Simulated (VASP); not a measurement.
Ti3O4, 7 atoms in the cell. The typed cell holds 7 atoms: a = 5.026 Å, b = 5.026 Å, c = 5.026 Å, α = 131.46°, β = 131.46°, γ = 71.09°.  This cell differs from its parent crystal: atoms moved at random.

| Item | Value |
| --- | --- |
| Program | VASP 6.6.1 |
| Task | single point |
| Functional | PBEsol |
| Potentials or basis | VASP PAW PBE potentials, release 64 (Ti_sv, O) |
| Cutoff | 600 eV |
| k mesh | 9 × 9 × 9 |
| Occupations | fermi-dirac, width 0.05 eV |
| Spin | no spin polarisation |
| Dipole correction | no |
| Further INCAR settings | ALGO = Normal; EDIFF = 1e-06; NBANDS = 39 |

Potentials or basis: VASP PAW PBE potentials, release 64 (Ti_sv, O).

Command:

```sh
$ cat potpaw_PBE.64/Ti_sv/POTCAR potpaw_PBE.64/O/POTCAR > POTCAR
$ mpirun -np 1 vasp_std > vasp.out
```

Hardware: 1 thread of AMD EPYC 9R45 96-Core Processor (Zen 5) (shared host).

Task: How long does it take, and how much memory?

Result: Wall time 15 min on 1 thread of AMD EPYC 9R45 96-Core Processor (Zen 5), with other jobs on the host, peak memory 0.9 GiB. Counts: scf iterations 17, k points 365.
